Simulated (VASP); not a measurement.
A run of VASP 6.6.1:

File INCAR:

```
SYSTEM = SnO
  PREC = Accurate
  ENCUT = 520
  EDIFF = 1E-6
  ISMEAR = -1
  SIGMA = 0.05
  LREAL = .FALSE.
  LASPH = .TRUE.
  NELM = 100
  ALGO = Normal
  ISIF = 2
  LWAVE = .FALSE.
  LCHARG = .FALSE.
  GGA = RE
  IVDW = 12
  NBANDS = 28
```

The input KPOINTS:

```
regular mesh
0
G
  7 7 6
  0 0 0
```

File POSCAR:

```
SnO
1.0
    3.8638811754      0.0000000000      0.0000000000
    0.0000000000      3.8638811754      0.0000000000
    0.0000000000      0.0000000000      4.9512221655
Sn O
2 2
Direct
    0.5000000000      0.0000000000      0.7646261400
    0.0000000000      0.5000000000      0.2353738600
    0.0000000000      0.0000000000      0.0000000000
    0.5000000000      0.5000000000      0.0000000000
```

Potentials or basis: VASP PAW PBE potentials, release 64 (Sn_d, O).

Launch:

```bash
$ cat potpaw_PBE.64/Sn_d/POTCAR potpaw_PBE.64/O/POTCAR > POTCAR
$ mpirun -np 1 vasp_std > vasp.out
```

Hardware: 1 thread of Intel(R) Xeon(R) 6975P-C (Granite Rapids), on a shared host.

Q: How long does it take, and how much memory?

A: Run time: 39 s on 1 thread of Intel(R) Xeon(R) 6975P-C (Granite Rapids), with other jobs on the host, peak memory 0.23 GiB. Counts: scf iterations 14, k points 40.
